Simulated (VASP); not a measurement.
# Co in VASP: relaxation of the atoms with PBE

Aim: the relaxation of the atoms of Co with PBE.

Everything below comes from runs of VASP 6.6.1. Logs are shortened: lines on timing, memory, paths and dates and some standing lists are left out, and cuts for length are marked.

### Step 1. The cell of the first run

The cell holds a slab with vacuum, 5 atoms: a = 2.519 Å, b = 2.519 Å, c = 26.182 Å, α = 90.00°, β = 90.00°, γ = 120.00°.

### Step 2. Relaxation of the atoms, PBE, collinear spin, ferromagnetic start

Input file INCAR:

```
SYSTEM = Co
PREC = Accurate ; ENCUT = 520
EDIFF = 1E-6 ; ISMEAR = 0
SIGMA = 0.1 ; LREAL = .FALSE.
LASPH = .TRUE. ; NELM = 150
ALGO = Normal ; ISIF = 2
LWAVE = .FALSE. ; LCHARG = .FALSE.
ISPIN = 2 ; MAGMOM = 3 3 3 3 3
LORBIT = 11 ; LMAXMIX = 4
LDIPOL = .TRUE. ; IDIPOL = 3
DIPOL = 0.5 0.5 0.500 ; GGA = PE
IBRION = 2 ; NSW = 60
EDIFFG = -0.04 ; KPAR = 4
```

Input file KPOINTS:

```
regular mesh
0
G
  12 12 1
  0 0 0
```

Input file POSCAR:

```
Co
1.0
    2.5190008700      0.0000000000      0.0000000000
   -1.2595004300      2.1815187500      0.0000000000
    0.0000000000      0.0000000000     26.1820001500
Co
5
Selective dynamics
Direct
    0.3333333300      0.6666666700      0.3437476109  F F F
    0.6666666700      0.3333333300      0.4218738104  F F F
    0.3333333300      0.6666666700      0.5000000000  T T T
    0.6666666700      0.3333333300      0.5781261896  T T T
    0.3333333300      0.6666666700      0.6562523891  T T T
```

Potentials or basis: VASP PAW PBE potentials, release 64 (Co).

Run with:

```bash
$ cat potpaw_PBE.64/Co/POTCAR > POTCAR
$ mpirun -np 4 vasp_std > vasp.out
```

OUTCAR:

```text
SYSTEM = Co
   PREC = Accurate
   ENCUT = 520
   EDIFF = 1E-6
   ISMEAR = 0
   LREAL = .FALSE.
   LASPH = .TRUE.
   NELM = 150
   ISIF = 2
   ISPIN = 2
   LORBIT = 11
   GGA = PE
   IBRION = 2
   NSW = 60
   EDIFFG = -0.04

 ion  position               nearest neighbor table
   1  0.333  0.667  0.344-   2 2.51   2 2.51   2 2.51
   2  0.667  0.333  0.422-   3 2.51   3 2.51   3 2.51   1 2.51   1 2.51   1 2.51
   3  0.333  0.667  0.500-   2 2.51   4 2.51   2 2.51   4 2.51   2 2.51   4 2.51
   4  0.667  0.333  0.578-   3 2.51   3 2.51   3 2.51   5 2.51   5 2.51   5 2.51
   5  0.333  0.667  0.656-   4 2.51   4 2.51   4 2.51

  LATTYP: Found a hexagonal cell.
 ALAT       =     2.5190008700
 C/A-ratio  =    10.3938035361

  Lattice vectors:

 A1 = (   2.5190008700,   0.0000000000,   0.0000000000)
 A2 = (  -1.2595004300,   2.1815187500,   0.0000000000)
 A3 = (   0.0000000000,   0.0000000000,  26.1820001500)

Analysis of symmetry for initial positions (statically):
=====================================================================
 Subroutine PRICEL returns:
 Original cell was already a primitive cell.

 Routine SETGRP: Setting up the symmetry group for a
 hexagonal supercell.

 Subroutine GETGRP returns: Found 12 space group operations
 (whereof 12 operations were pure point group operations)
 out of a pool of 24 trial point group operations.

The static configuration has the point symmetry D_3h.

Analysis of symmetry for dynamics (positions and initial velocities):
=====================================================================
 Subroutine PRICEL returns:
 Original cell was already a primitive cell.

 Routine SETGRP: Setting up the symmetry group for a
 hexagonal supercell.

 Subroutine GETGRP returns: Found 12 space group operations
 (whereof 12 operations were pure point group operations)
 out of a pool of 24 trial point group operations.

The dynamic configuration has the point symmetry D_3h.

Analysis of constrained symmetry for selective dynamics:
=====================================================================
 Subroutine PRICEL returns:
 Original cell was already a primitive cell.

 Routine SETGRP: Setting up the symmetry group for a
 hexagonal supercell.

 Subroutine GETGRP returns: Found  6 space group operations
 (whereof  6 operations were pure point group operations)
 out of a pool of 24 trial point group operations.

The constrained configuration has the point symmetry C_3v.

Analysis of structural, dynamic, and magnetic symmetry:
=====================================================================
 Subroutine PRICEL returns:
 Original cell was already a primitive cell.

 Routine SETGRP: Setting up the symmetry group for a
 hexagonal supercell.

 Subroutine GETGRP returns: Found  6 space group operations
 (whereof  6 operations were pure point group operations)
[... 268 lines left out ...]

  energy  without entropy=      -33.6304475142  energy(sigma->0) =      -33.64529185

[... ionic steps 4 to 7 ...]

--------------------------------------- Ionic step        8  -------------------------------------------

 number of electron      44.9999994 magnetization       8.5642024

------------------------ aborting loop because EDIFF is reached ----------------------------------------
[... 69 lines left out ...]
  FREE ENERGIE OF THE ION-ELECTRON SYSTEM (eV)
  ---------------------------------------------------
  free  energy   TOTEN  =       -33.6729015694 eV

  energy  without entropy=      -33.6449908721  energy(sigma->0) =      -33.65894622

 dipolmoment           0.000000      0.000000      0.000024 electrons x Angstroem

--------------------------------------- Ionic step       10  -------------------------------------------

 number of electron      45.0000000 magnetization       8.5568580

 dipolmoment           0.000000      0.000000     -0.002277 electrons x Angstroem

 Free energy of the ion-electron system (eV)
  ---------------------------------------------------
  ext. energy  EPLUGINS =         0.00000000
  ---------------------------------------------------
  free energy    TOTEN  =       -33.67728163 eV

  energy without entropy =      -33.64893728  energy(sigma->0) =      -33.66310946

 E-fermi :   0.9374     XC(G=0):  -5.8341

 val. band max:        0.9309688003   @ k =   0.3333  -0.0000   0.0000
 cond. band min:       0.9395575963   @ k =   0.3333   0.0833   0.0000
 fundamental gap:      0.0085887960
 Fermi energy:         0.9373705343

 spin component 1

 k-point     1 :       0.0000    0.0000    0.0000
  band No.  band energies     occupation
      1      -7.5930      1.00000
      2      -6.6758      1.00000
      3      -5.3673      1.00000
      4      -4.3932      1.00000
      5      -4.1500      1.00000
      6      -1.9254      1.00000
[... 692 lines left out ...]
     33       7.9044      0.00000
     34       9.6140      0.00000
 Fermi energy:         0.9373705343

 spin component 2

 k-point     1 :       0.0000    0.0000    0.0000
  band No.  band energies     occupation
      1      -7.5758      1.00000
      2      -6.6381      1.00000
      3      -5.2329      1.00000
      4      -3.8753      1.00000
      5      -3.2478      1.00000
      6      -0.3981      1.00000
[... 692 lines left out ...]
     33       8.5769      0.00000
     34      10.1404      0.00000
 [bands above 34 left out]

------------------------ aborting loop because EDIFF is reached ----------------------------------------

 vacuum level on the upper side and lower side of the slab       (xc-potential included)        -0.018         0.059

  FORCE on cell =-STRESS in cart. coord.  units (eV):
  Direction    XX          YY          ZZ          XY          YZ          ZX
  --------------------------------------------------------------------------------------
  -------------------------------------------------------------------------------------
  Total       -2.9462278     -2.9462278     -1.0835618     -0.0000000     -0.0000000     -0.0000000
  in kB      -32.8085330    -32.8085332    -12.0663015     -0.0000001     -0.0000000     -0.0000000
  external PRESSURE =     -25.8944559 kB  Pullay stress =       0.0000000 kB
[... 20 lines left out ...]
  FREE ENERGIE OF THE ION-ELECTRON SYSTEM (eV)
  ---------------------------------------------------
  free  energy   TOTEN  =       -33.6772816303 eV

  energy  without entropy=      -33.6489372846  energy(sigma->0) =      -33.66310946

 reached required accuracy - stopping structural energy minimisation

 vacuum level on the upper side and lower side of the slab         5.831         5.913

 total charge

# of ion       s       p       d       tot
------------------------------------------
    1        0.470   0.376   7.214   8.059
    2        0.477   0.500   7.244   8.221
    3        0.483   0.506   7.254   8.243
    4        0.486   0.520   7.260   8.267
    5        0.482   0.398   7.238   8.117
--------------------------------------------------
tot          2.397   2.300  36.209  40.906

 magnetization (x)

# of ion       s       p       d       tot
------------------------------------------
    1       -0.008  -0.033   1.834   1.793
    2       -0.014  -0.048   1.783   1.722
    3       -0.012  -0.048   1.726   1.665
    4       -0.014  -0.049   1.764   1.701
    5       -0.008  -0.031   1.807   1.767
--------------------------------------------------
tot         -0.056  -0.210   8.914   8.648
```

CONTCAR:

```text
Co
   1.00000000000000
     2.5190008700000002    0.0000000000000000    0.0000000000000000
    -1.2595004299999999    2.1815187500000000    0.0000000000000000
     0.0000000000000000    0.0000000000000000   26.1820001500000004
  Co
     5
Selective dynamics
Direct
     0.3333333300000021    0.6666666699999979    0.3437476109000031   F   F   F
     0.6666666699999979    0.3333333300000021    0.4218738104000010   F   F   F
     0.3333333300000021    0.6666666699999979    0.4982722701880141   T   T   T
     0.6666666699999979    0.3333333300000021    0.5753514099190261   T   T   T
     0.3333333300000021    0.6666666699999979    0.6493009088652207   T   T   T

  0.00000000E+00  0.00000000E+00  0.00000000E+00
  0.00000000E+00  0.00000000E+00  0.00000000E+00
  0.00000000E+00  0.00000000E+00  0.00000000E+00
  0.00000000E+00  0.00000000E+00  0.00000000E+00
  0.00000000E+00  0.00000000E+00  0.00000000E+00
```

Wall time 35 min (4 MPI ranks of Intel Xeon Platinum 8175M at 2.50GHz (Skylake/Cascade Lake), shared host); peak memory 0.41 GiB.

Results:

```yaml
Free_energy: -33.6773 eV
Energy_gained_by_relaxing: 8.6 meV/atom
Ionic_steps: 10
Net_moment: 8.56 μB per cell
Site_moments: Co +1.79, +1.72, +1.67, +1.70, +1.77 μB
Valence_electrons_inside_the_program's_atomic_spheres: Co 8.06, 8.22, 8.24, 8.27, 8.12
```

Step by step:
```
step  energy change (eV)  largest force on free atoms (eV/Å)  pressure (GPa)
   1              0.0000                              0.5740           -3.96
   2             -0.0176                              0.3961           -3.77
   3             -0.0257                              0.1917           -3.48
   4             -0.0286                              0.1664           -3.40
   5             -0.0336                              0.1646           -3.17
   6             -0.0341                              0.2361           -3.07
   7             -0.0367                              0.2045           -2.99
   8             -0.0418                              0.0989           -2.75
   9             -0.0385                              0.1615           -2.21
  10             -0.0429                              0.0249           -2.59
```

Final structure:
```xyz
5
Lattice="2.5190 0.0000 0.0000 -1.2595 2.1815 0.0000 0.0000 0.0000 26.1820" Properties=species:S:1:pos:R:3 pbc="T T T"
Co    0.0000    1.4543    9.0000
Co    1.2595    0.7272   11.0455
Co    0.0000    1.4543   13.0458
Co    1.2595    0.7272   15.0639
Co    0.0000    1.4543   17.0000
```

Levels at points of the mesh, in eV from the Fermi level:
Spin up:
| k point | band 24 | band 25 | band 26 | band 27 | band 28 | band 29 | band 30 | band 31 |
| --- | --- | --- | --- | --- | --- | --- | --- | --- |
| (0.00, 0.00, 0.00) | -1.19 | -1.19 | -1.00 | -1.00 | -0.90 | -0.90 | -0.53 | 0.26 |
| (0.50, 0.00, 0.00) | -0.60 | -0.58 | 1.01 | 1.05 | 1.71 | 2.57 | 3.02 | 6.43 |
Spin down:
```tsv
k point	band 15	band 16	band 17	band 18	band 19	band 20	band 21	band 22
(0.00, 0.00, 0.00)	-0.82	-0.70	-0.70	-0.57	-0.57	-0.15	0.01	0.01
(0.50, 0.00, 0.00)	-0.36	0.05	0.59	0.67	0.70	1.15	1.16	1.22
```
